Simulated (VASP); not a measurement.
# GaN (P6_3/mmc) in VASP: single point with HSE06

Aim: the single point of GaN with HSE06.

All numbers are computed with VASP 6.6.1; they aren't measurements. Logs are shortened: lines on timing, memory, paths and dates and some standing lists are left out, and cuts for length are marked.

### 1 The cell of the first run

The structure is hexagonal, space group P6_3/mmc (No. 194). The conventional cell has a = 3.300 Å, b = 3.300 Å, c = 4.756 Å, α = 90.00°, β = 90.00°, γ = 120.00°. Ga (site symmetry -6m2) has 5 N at 1.91 to 2.38 Å within 2.5 Å. Within 2.5 Å of N (site symmetry -6m2) lie 5 Ga at 1.91 to 2.38 Å.

### 2 Single point, HSE06

The input, POSCAR:

```
GaN
1.0
    3.3000348257      0.0000000000      0.0000000000
   -1.6500174128      2.8579139924      0.0000000000
    0.0000000000      0.0000000000      4.7558746756
Ga N
2 2
Direct
    0.3333333333      0.6666666667      0.2500000000
    0.6666666667      0.3333333333      0.7500000000
    0.6666666667      0.3333333333      0.2500000000
    0.3333333333      0.6666666667      0.7500000000
```

The input, INCAR.step1:

```
SYSTEM = GaN
  PREC = Accurate
  ENCUT = 520
  EDIFF = 1E-5
  ISMEAR = 0
  SIGMA = 0.01
  LREAL = .FALSE.
  LASPH = .TRUE.
  NELM = 60
  ALGO = Normal
  ISIF = 2
  LWAVE = .TRUE.
  LCHARG = .FALSE.
  NBANDS = 26
  GGA = PE
  KPAR = 2
```

The input, INCAR.step2:

```
SYSTEM = GaN
  PREC = Accurate
  ENCUT = 520
  EDIFF = 1E-6
  ISMEAR = 0
  SIGMA = 0.01
  LREAL = .FALSE.
  LASPH = .TRUE.
  NELM = 60
  ALGO = Normal
  ISIF = 2
  LWAVE = .FALSE.
  LCHARG = .FALSE.
  GGA = PE
  LHFCALC = .TRUE.
  HFSCREEN = 0.2079
  PRECFOCK = Normal
  NBANDS = 26
  ISTART = 1
  KPAR = 2
```

The input, KPOINTS:

```
regular mesh
0
G
  6 6 4
  0 0 0
```

Potentials or basis: VASP PAW PBE potentials, release 64 (Ga_d, N).

Run with:

```
$ cat potpaw_PBE.64/Ga_d/POTCAR potpaw_PBE.64/N/POTCAR > POTCAR
$ cp INCAR.step1 INCAR
$ mpirun -np 2 vasp_std > vasp.out
$ cp INCAR.step2 INCAR
$ mpirun -np 2 vasp_std > vasp.out
```

OUTCAR:

```text
SYSTEM = GaN
   PREC = Accurate
   ENCUT = 520
   EDIFF = 1E-6
   ISMEAR = 0
   LREAL = .FALSE.
   LASPH = .TRUE.
   NELM = 60
   ISIF = 2
   GGA = PE
   LHFCALC = .TRUE.
   HFSCREEN = 0.2079
   PRECFOCK = Normal
   ISTART = 1

 ion  position               nearest neighbor table
   1  0.333  0.667  0.250-   3 1.91   3 1.91   3 1.91
   2  0.667  0.333  0.750-   4 1.91   4 1.91   4 1.91
   3  0.667  0.333  0.250-   1 1.91   1 1.91   1 1.91
   4  0.333  0.667  0.750-   2 1.91   2 1.91   2 1.91

  LATTYP: Found a hexagonal cell.
 ALAT       =     3.3000348257
 C/A-ratio  =     1.4411589352

  Lattice vectors:

 A1 = (   3.3000348257,   0.0000000000,   0.0000000000)
 A2 = (  -1.6500174128,   2.8579139924,   0.0000000000)
 A3 = (   0.0000000000,   0.0000000000,   4.7558746756)

Analysis of symmetry for initial positions (statically):
=====================================================================
 Subroutine PRICEL returns:
 Original cell was already a primitive cell.

 Routine SETGRP: Setting up the symmetry group for a
 hexagonal supercell.

 Subroutine GETGRP returns: Found 24 space group operations
 (whereof 12 operations were pure point group operations)
 out of a pool of 24 trial point group operations.

The static configuration has the point symmetry D_3d.
 The point group associated with its full space group is D_6h.

Analysis of symmetry for dynamics (positions and initial velocities):
=====================================================================
 Subroutine PRICEL returns:
 Original cell was already a primitive cell.

 Routine SETGRP: Setting up the symmetry group for a
 hexagonal supercell.

 Subroutine GETGRP returns: Found 24 space group operations
 (whereof 12 operations were pure point group operations)
 out of a pool of 24 trial point group operations.

The dynamic configuration has the point symmetry D_3d.
 The point group associated with its full space group is D_6h.

 Subroutine INISYM returns: Found 24 space group operations
 (whereof 12 operations are pure point group operations),
 and found     1 'primitive' translations

----------------------------------------------------------------------------------------

                                     Primitive cell

  volume of cell :      44.8537

  direct lattice vectors                    reciprocal lattice vectors
     3.300034826  0.000000000  0.000000000     0.303027105  0.174952781  0.000000000
    -1.650017413  2.857913992  0.000000000     0.000000000  0.349905561  0.000000000
     0.000000000  0.000000000  4.755874676     0.000000000  0.000000000  0.210266264

  length of vectors
     3.300034826  3.300034826  4.755874676     0.349905561  0.349905561  0.210266264

  position of ions in fractional coordinates (direct lattice)
     0.333333333  0.666666667  0.250000000
     0.666666667  0.333333333  0.750000000
     0.666666667  0.333333333  0.250000000
     0.333333333  0.666666667  0.750000000

  ion indices of the primitive-cell ions
   primitive index   ion index
                 1           1
                 2           2
                 3           3
                 4           4

----------------------------------------------------------------------------------------

 KPOINTS: regular mesh

Automatic generation of k-mesh.
 Grid dimensions read from file:
 generate k-points for:    6    6    4

 Generating k-lattice:

  Cartesian coordinates                     Fractional coordinates (reciprocal lattice)
     0.050504518  0.029158797  0.000000000     0.166666667  0.000000000  0.000000000
     0.000000000  0.058317594  0.000000000     0.000000000  0.166666667  0.000000000
     0.000000000  0.000000000  0.052566566     0.000000000  0.000000000  0.250000000

  Length of vectors
     0.058317594  0.058317594  0.052566566

  Shift w.r.t. Gamma in fractional coordinates (k-lattice)
     0.000000000  0.000000000  0.000000000

 Subroutine IBZKPT returns following result:
 ===========================================

 Found     21 irreducible k-points:

 Following reciprocal coordinates:
            Coordinates               Weight
  0.000000  0.000000  0.000000      1.000000
  0.166667  0.000000  0.000000      6.000000
  0.333333  0.000000  0.000000      6.000000
  0.500000  0.000000  0.000000      3.000000
  0.166667  0.166667  0.000000      6.000000
  0.333333  0.166667  0.000000     12.000000
[... 13 lines left out ...]
  0.333333  0.166667  0.500000     12.000000
  0.333333  0.333333  0.500000      2.000000
   k-points           NKPTS =     21   k-points in BZ     NKDIM =    144   number of bands    NBANDS=     26
   number of dos      NEDOS =    301   number of ions     NIONS =      4
   total plane-waves  NPLWV =  28224
   dimension x,y,z NGX =    28 NGY =   28 NGZ =   36
   dimension x,y,z NGXF=    56 NGYF=   56 NGZF=   72
   ions per type =               2   2
   NGX,Y,Z   is equivalent  to a cutoff of  14.11, 14.11, 12.58 a.u.
   NGXF,Y,Z  is equivalent  to a cutoff of  28.21, 28.21, 25.17 a.u.
 SYSTEM =  GaN
   PREC   = accura    normal or accurate (medium, high low for compatibility)
   ISTART =      1    job   : 0-new  1-cont  2-samecut
   ICHARG =      0    charge: 1-file 2-atom 10-const
   ISPIN  =      1    spin polarized calculation?
   LNONCOLLINEAR =      F non collinear calculations
   LSORBIT =      F    spin-orbit coupling
   LASPH  =      T    aspherical Exc in radial PAW
   ENCUT  =  520.0 eV  38.22 Ry    6.18 a.u.   6.14  6.14  8.84*2*pi/ulx,y,z
   NELM   =     60;   NELMIN=  2; NELMDL=  0     # of ELM steps
   EDIFF  = 0.1E-05   stopping-criterion for ELM
   LREAL  =      F    real-space projection
   EDIFFG = 0.1E-04   stopping-criterion for IOM
   NSW    =      0    number of steps for IOM
   IBRION =     -1    ionic relax: 0-MD 1-quasi-New 2-CG
   NFREE  =      0    steps in history (QN), initial steepest desc. (CG)
   ISIF   =      2    stress and relaxation
   ISYM   =      3    0-nonsym 1-usesym 2-fastsym
   POTIM  = 0.5000    time-step for ionic-motion
   TEBEG  =    0.0;   TEEND  =   0.0 temperature during run
   PSTRESS=    0.0 pullay stress
   NELECT =      36.0000    total number of electrons
   NUPDOWN=      -1.0000    fix difference up-down
   EMIN   =  10.00;   EMAX   =-10.00  energy-range for DOS
   EFERMI =   0.00;   METHOD = LEGACY
   ISMEAR =     0;   SIGMA  =   0.01  broadening in eV -4-tet -1-fermi 0-gaus
   EFERMI_NEDOS =   21; number of points for ismear=-14 and -15
   IALGO  =     38    algorithm
   IMIX   =      1    mixing-type and parameters
     AMIX     =   0.40;   BMIX     =  1.00
     AMIX_MAG =   1.60;   BMIX_MAG =  1.00
  volume/ion in A,a.u.               =      11.21        75.67
  Fermi-wavevector in a.u.,A,eV,Ry     =   1.521398  2.875026 31.492770  2.314653
  Thomas-Fermi vector in A             =   2.630119
   LORBIT       =      0    0 simple, 1 ext, 2 COOP (PROOUT), +10 PAW based schemes
   GGA     = PE    functional components
   LHFCALC =     T    Hartree Fock is set to
   PRECFOCK=normal    Normal, Fast or Accurate (Low or Medium for compatibility)
   ENCUT4O =  -1.0   cutoff for four orbital integrals eV
   NKREDX  =     1    reduce k-point grid by
   NKREDY  =     1    reduce k-point grid by
   NKREDZ  =     1    reduce k-point grid by
   AEXX    =    0.2500 exact exchange contribution
   HFSCREEN=    0.2079 screening length (either q_TF or 0.3 A-1)
   HFSCREENC=   0.2079 screening length for correlation (either q_TF or 0.3 A-1)
   ENCUTFOCK=  -1.0 apply spherical cutoff to Coloumb kernel
   IVDW    =     0    specifies the selected vdW correction
   LEPSILON=     F    determine dielectric tensor
   LRPA    =     F    only Hartree local field effects (RPA)
 non-spin polarized calculation
 Gauss-broadening in eV      SIGMA  =   0.01
  energy-cutoff  :      520.00
  volume of cell :       44.85
 maximum number of plane-waves:      1228
 NGX is ok and might be reduce to    28

 number of electron      35.9999985 magnetization

 Free energy of the ion-electron system (eV)
  ---------------------------------------------------
  ext. energy  EPLUGINS =         0.00000000
  ---------------------------------------------------
  free energy    TOTEN  =       -28.54116444 eV

  energy without entropy =      -28.54116444  energy(sigma->0) =      -28.54116444

 E-fermi :   5.4251     XC(G=0):  -9.6634

 val. band max:        5.3687465168   @ k =   0.0000   0.0000   0.0000
 cond. band min:       8.0446290217   @ k =   0.0000   0.0000   0.0000
 fundamental gap:      2.6758825049
 Fermi energy:         5.4251333977

 k-point     1 :       0.0000    0.0000    0.0000
  band No.  band energies     occupation
      1     -12.9720      2.00000
      2     -12.3895      2.00000
      3     -11.0100      2.00000
      4     -11.0100      2.00000
      5     -10.9998      2.00000
      6     -10.9998      2.00000
[... 18 lines left out ...]
     25      17.3632      0.00000
     26      19.7731      0.00000

 k-point     2 :       0.1667    0.0000    0.0000
  band No.  band energies     occupation
      1     -12.7262      2.00000
      2     -12.3135      2.00000
      3     -11.0183      2.00000
      4     -10.9712      2.00000
      5     -10.9536      2.00000
      6     -10.9439      2.00000
[... 18 lines left out ...]
     25      17.7827      0.00000
     26      18.3561      0.00000

 k-point     3 :       0.3333    0.0000    0.0000
  band No.  band energies     occupation
      1     -12.3262      2.00000
      2     -12.1950      2.00000
      3     -10.9692      2.00000
      4     -10.9236      2.00000
      5     -10.8935      2.00000
      6     -10.8679      2.00000
[... 485 lines left out ...]
 k-point    20 :       0.3333    0.1667    0.5000
  band No.  band energies     occupation
      1     -12.0145      2.00000
      2     -12.0145      2.00000
      3     -11.0186      2.00000
      4     -11.0186      2.00000
      5     -10.8553      2.00000
      6     -10.8553      2.00000
[... 18 lines left out ...]
     25      18.9254      0.00000
     26      18.9254      0.00000

 k-point    21 :       0.3333    0.3333    0.5000
  band No.  band energies     occupation
      1     -11.9694      2.00000
      2     -11.9694      2.00000
      3     -11.0344      2.00000
      4     -11.0344      2.00000
      5     -10.8329      2.00000
      6     -10.8329      2.00000
[... 18 lines left out ...]
     25      19.2488      0.00000
     26      19.2488      0.00000

------------------------ aborting loop because EDIFF is reached ----------------------------------------

  FORCE on cell =-STRESS in cart. coord.  units (eV):
  Direction    XX          YY          ZZ          XY          YZ          ZX
  --------------------------------------------------------------------------------------
  -------------------------------------------------------------------------------------
  Total       -0.1367420     -0.1367420      0.0542658     -0.0000000     -0.0000000      0.0000000
  in kB       -4.8844375     -4.8844375      1.9383786     -0.0000000     -0.0000000      0.0000000
  external PRESSURE =      -2.6101654 kB  Pullay stress =       0.0000000 kB

 VOLUME and BASIS-vectors are now :
 -----------------------------------------------------------------------------
  energy-cutoff  :      520.00
  volume of cell :       44.85
      direct lattice vectors                 reciprocal lattice vectors
     3.300034826  0.000000000  0.000000000     0.303027105  0.174952781  0.000000000
    -1.650017413  2.857913992  0.000000000     0.000000000  0.349905561  0.000000000
     0.000000000  0.000000000  4.755874676     0.000000000  0.000000000  0.210266264

 POSITION                                       TOTAL-FORCE (eV/Angst)
 -----------------------------------------------------------------------------------
     -0.00000      1.90528      1.18897         0.000000     -0.000000      0.000000
      1.65002      0.95264      3.56691        -0.000000      0.000000     -0.000000
      1.65002      0.95264      1.18897        -0.000000     -0.000000     -0.000000
     -0.00000      1.90528      3.56691         0.000000     -0.000000     -0.000000
 -----------------------------------------------------------------------------------
    total drift:                                0.000000     -0.000000      0.000003

  FREE ENERGIE OF THE ION-ELECTRON SYSTEM (eV)
  ---------------------------------------------------
  free  energy   TOTEN  =       -28.5411644419 eV

  energy  without entropy=      -28.5411644419  energy(sigma->0) =      -28.54116444
```

Wall time 67 min (2 MPI ranks of Intel Xeon Platinum 8259CL at 2.50GHz (Skylake/Cascade Lake), shared host); peak memory 0.3 GiB.

Results:

| Quantity | Value |
| --- | --- |
| Free energy | -28.5412 eV |
| Pressure | -0.3 GPa |
| Band gap on the k mesh | 2.68 eV |

Caveat: the PAW data sets were made with another functional, which shifts forces and pressure a little.
